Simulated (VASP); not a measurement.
# SiC (F-43m) in VASP: a series of runs, part 4 of 4

VASP 6.6.1. The steps go on from the part before.

**5. Elastic constants, PBE**

This run uses another cell than the first one, of 10.14 Å³/atom, 0.965 times its volume.

File INCAR:

```
SYSTEM = SiC
PREC = Accurate
ENCUT = 600
EDIFF = 1E-8
ISMEAR = 0
SIGMA = 0.01
LREAL = .FALSE.
LASPH = .TRUE.
NELM = 80
ALGO = Normal
ISIF = 3
LWAVE = .FALSE.
LCHARG = .TRUE.
GGA = PE
NBANDS = 11
IBRION = 6
NFREE = 2
POTIM = 0.015
NSW = 1
```

File KPOINTS:

```
regular mesh
0
G
  12 12 12
  0 0 0
```

File POSCAR:

```
SiC
1.0
    0.0000000000      2.1643841627      2.1643841627
    2.1643841627      0.0000000000      2.1643841627
    2.1643841627      2.1643841627      0.0000000000
Si C
1 1
Direct
    0.0000000000      0.0000000000      0.0000000000
    0.7500000000      0.7500000000      0.7500000000
```

Potentials or basis: VASP PAW PBE potentials, release 64 (Si, C).

Run with:

```bash
$ cat potpaw_PBE.64/Si/POTCAR potpaw_PBE.64/C/POTCAR > POTCAR
$ mpirun -np 1 vasp_std > vasp.out
```

OUTCAR:

```text
SYSTEM = SiC
   PREC = Accurate
   ENCUT = 600
   EDIFF = 1E-8
   ISMEAR = 0
   LREAL = .FALSE.
   LASPH = .TRUE.
   NELM = 80
   ISIF = 3
   GGA = PE
   IBRION = 6
   NFREE = 2
   POTIM = 0.015
   NSW = 1

 ion  position               nearest neighbor table
   1  0.000  0.000  0.000-   2 1.87   2 1.87   2 1.87   2 1.87
   2  0.750  0.750  0.750-   1 1.87   1 1.87   1 1.87   1 1.87

  LATTYP: Found a face centered cubic cell.
 ALAT       =     4.3287683254

  Lattice vectors:

 A1 = (   0.0000000000,   2.1643841627,   2.1643841627)
 A2 = (   2.1643841627,   0.0000000000,   2.1643841627)
 A3 = (   2.1643841627,   2.1643841627,   0.0000000000)

Analysis of symmetry for initial positions (statically):
=====================================================================
 Subroutine PRICEL returns:
 Original cell was already a primitive cell.

 Routine SETGRP: Setting up the symmetry group for a
 face centered cubic supercell.

 Subroutine GETGRP returns: Found 24 space group operations
 (whereof 24 operations were pure point group operations)
 out of a pool of 48 trial point group operations.

The static configuration has the point symmetry T_d .

Analysis of symmetry for dynamics (positions and initial velocities):
=====================================================================
 Subroutine PRICEL returns:
 Original cell was already a primitive cell.

 Routine SETGRP: Setting up the symmetry group for a
 face centered cubic supercell.

 Subroutine GETGRP returns: Found 24 space group operations
 (whereof 24 operations were pure point group operations)
 out of a pool of 48 trial point group operations.

The dynamic configuration has the point symmetry T_d .

 Subroutine INISYM returns: Found 24 space group operations
 (whereof 24 operations are pure point group operations),
 and found     1 'primitive' translations

----------------------------------------------------------------------------------------

                                     Primitive cell

  volume of cell :      20.2784

  direct lattice vectors                    reciprocal lattice vectors
     0.000000000  2.164384163  2.164384163    -0.231012594  0.231012594  0.231012594
     2.164384163  0.000000000  2.164384163     0.231012594 -0.231012594  0.231012594
     2.164384163  2.164384163  0.000000000     0.231012594  0.231012594 -0.231012594

  length of vectors
     3.060901437  3.060901437  3.060901437     0.400125550  0.400125550  0.400125550

  position of ions in fractional coordinates (direct lattice)
     0.000000000  0.000000000  0.000000000
     0.750000000  0.750000000  0.750000000

  ion indices of the primitive-cell ions
   primitive index   ion index
[... 234 lines left out ...]

------------------------ aborting loop because EDIFF is reached ----------------------------------------
[... 67 lines left out ...]
--------------------------------------- Ionic step       17  -------------------------------------------

 number of electron       8.0000000 magnetization

 Free energy of the ion-electron system (eV)
  ---------------------------------------------------
  ext. energy  EPLUGINS =         0.00000000
  ---------------------------------------------------
  free energy    TOTEN  =       -15.04265497 eV

  energy without entropy =      -15.04265497  energy(sigma->0) =      -15.04265497

 E-fermi :   8.5202     XC(G=0): -11.4446

 val. band max:        8.4053929294   @ k =   0.0000   0.0000   0.0000
 cond. band min:       9.6720122450   @ k =   0.5000   0.5000   0.0000
 fundamental gap:      1.2666193155
 Fermi energy:         8.5201701371

 k-point     1 :       0.0000    0.0000    0.0000
  band No.  band energies     occupation
      1      -7.2282      2.00000
      2       8.2619      2.00000
      3       8.3348      2.00000
      4       8.4054      2.00000
      5      14.8040      0.00000
      6      15.7556      0.00000
      7      15.7841      0.00000
      8      15.8145      0.00000
      9      22.9602      0.00000
     10      22.9603      0.00000
     11      25.1304      0.00000
[... 309 lines left out ...]
 k-point    24 :      -0.4167    0.1667    0.0000
  band No.  band energies     occupation
      1      -3.2705      2.00000
      2       0.2581      2.00000
      3       5.1939      2.00000
      4       6.8171      2.00000
      5      13.5487      0.00000
      6      16.2135      0.00000
      7      16.9489      0.00000
      8      19.7265      0.00000
      9      23.2404      0.00000
     10      23.9428      0.00000
     11      26.6903      0.00000

 [... further k-points ...]
[... 5 lines left out ...]
  --------------------------------------------------------------------------------------
  -------------------------------------------------------------------------------------
  Total        0.9851195      0.9910027      0.9910027      0.0000000     -0.1419035      0.0000000
  in kB       77.8334848     78.2983099     78.2983099      0.0000000    -11.2116818      0.0000000
  external PRESSURE =      78.1433682 kB  Pullay stress =       0.0000000 kB
[... 17 lines left out ...]
  FREE ENERGIE OF THE ION-ELECTRON SYSTEM (eV)
  ---------------------------------------------------
  free  energy   TOTEN  =       -15.0426549687 eV

  energy  without entropy=      -15.0426549687  energy(sigma->0) =      -15.04265497

 INTERNAL STRAIN TENSORS FROM STRAINED CELLS
 ============================================

 INTERNAL STRAIN TENSOR FOR ION    1 for displacements in x,y,z  (eV/Angst):
          X           Y           Z          XY          YZ          ZX
  --------------------------------------------------------------------------------
  x     0.00000    -0.00000     0.00000     0.00000    -9.44338     0.00000
  y     0.00000    -0.00000     0.00000     0.00000    -0.00000    -9.44344
  z     0.00000    -0.00000     0.00000    -9.44338    -0.00000     0.00000

 INTERNAL STRAIN TENSORS FROM DISPLACED ATOMS
 ============================================

 INTERNAL STRAIN TENSOR FOR ION    1 for displacements in x,y,z  (eV/Angst):
          X           Y           Z          XY          YZ          ZX
  --------------------------------------------------------------------------------
  x     0.00000    -0.00000    -0.00000     0.00000    -9.43842     0.00000
  y    -0.00000     0.00000    -0.00000     0.00000     0.00000    -9.43842
  z    -0.00000    -0.00000     0.00000    -9.43842     0.00000     0.00000

 INTERNAL STRAIN TENSOR FOR ION    2 for displacements in x,y,z  (eV/Angst):
          X           Y           Z          XY          YZ          ZX
  --------------------------------------------------------------------------------
  x     0.00000     0.00000     0.00000     0.00000     9.44961     0.00000
  y     0.00000    -0.00000     0.00000     0.00000     0.00000     9.44961
  z     0.00000     0.00000     0.00000     9.44961     0.00000     0.00000

 Eigenvectors and eigenvalues of the dynamical matrix
 ----------------------------------------------------

   1 f  =   24.153907 THz   151.763474 2PiTHz  805.687614 cm-1    99.892488 meV
             X         Y         Z           dx          dy          dz
      0.000000  0.000000  0.000000     0.000000    0.547304    0.000000
      3.246576  3.246576  3.246576     0.000000   -0.836934    0.000000
[... 21 lines left out ...]
   6 f/i=    0.000388 THz     0.002440 2PiTHz    0.012953 cm-1     0.001606 meV
             X         Y         Z           dx          dy          dz
      0.000000  0.000000  0.000000     0.000000    0.000000    0.836934
      3.246576  3.246576  3.246576     0.000000    0.000000    0.547304

--------------------------------------------------------------------------------------------------------

 ELASTIC MODULI CONTR FROM IONIC RELAXATION (kBar)
 Direction    XX          YY          ZZ          XY          YZ          ZX
 --------------------------------------------------------------------------------
 XX          -0.0000     -0.0000     -0.0000     -0.0000     -0.0000     -0.0000
 YY          -0.0000     -0.0000     -0.0000     -0.0000     -0.0000      0.0000
 ZZ          -0.0000     -0.0000     -0.0000     -0.0000     -0.0000     -0.0000
 XY          -0.0000     -0.0000     -0.0000   -350.8900     -0.0000     -0.0000
 YZ          -0.0000     -0.0000     -0.0000     -0.0000   -350.8900      0.0000
 ZX          -0.0000      0.0000     -0.0000     -0.0000      0.0000   -350.8900
 --------------------------------------------------------------------------------

 TOTAL ELASTIC MODULI (kBar)
 Direction    XX          YY          ZZ          XY          YZ          ZX
 --------------------------------------------------------------------------------
 XX        4057.0500   1483.2275   1483.2275     -0.0000     -0.0000      0.0000
 YY        1483.2275   4057.0500   1483.2275      0.0000     -0.0000      0.0000
 ZZ        1483.2275   1483.2275   4057.0500     -0.0000      0.0000     -0.0000
 XY          -0.0000      0.0000     -0.0000   2546.9147     -0.0000     -0.0000
 YZ          -0.0000     -0.0000      0.0000     -0.0000   2546.9147      0.0000
 ZX           0.0000      0.0000     -0.0000     -0.0000      0.0000   2546.9147
 --------------------------------------------------------------------------------
```

Run time: 4.4 min. Hardware: 1 thread of Intel Xeon 6975P-C, shared host; peak memory 0.33 GiB.

Results:

| Quantity | Value |
| --- | --- |
| Elastic constants C11, C12, C44 | 413, 156, 255 GPa |
| Voigt bulk modulus | 242 GPa |
| Highest phonon frequency at Γ, LO-TO splitting left out | 806 cm⁻¹ |

Phonon frequencies in cm⁻¹ (negative: imaginary):
```tsv
q point	frequencies
(0.000, 0.000, 0.000)	0 0 0 806 806 806
```

Elastic tensor in Voigt notation (GPa, in the Cartesian axes of the cell as first typed):
```
413 156 156   0   0   0
156 413 156   0   0   0
156 156 413   0   0   0
  0   0   0 255   0   0
  0   0   0   0 255   0
  0   0   0   0   0 255
```

Clamped-ion elastic tensor (GPa):
```
413 156 156   0   0   0
156 413 156   0   0   0
156 156 413   0   0   0
  0   0   0 290   0   0
  0   0   0   0 290   0
  0   0   0   0   0 290
```

Note on the elastic constants: the cell is under a pressure of 7.8 GPa, the mean of the first three numbers on OUTCAR's first "in kB" line. That line isn't among those quoted here. VASP's IBRION = 6 tables leave the pressure out of the nine constants of the upper-left block (C11, C12, …, C33). This is a convention, and it matters only for a stressed cell: the moduli and the test of stability need the slopes of stress against strain, which include it. So 7.8 GPa was added to those nine, and the others, such as C44, are unchanged. That makes C11 413 GPa in place of 406, and the Voigt bulk modulus 242 GPa in place of 234. The table in the OUTCAR excerpt is as VASP printed it.

Caveat: the cell is under stress, which shifts elastic constants.
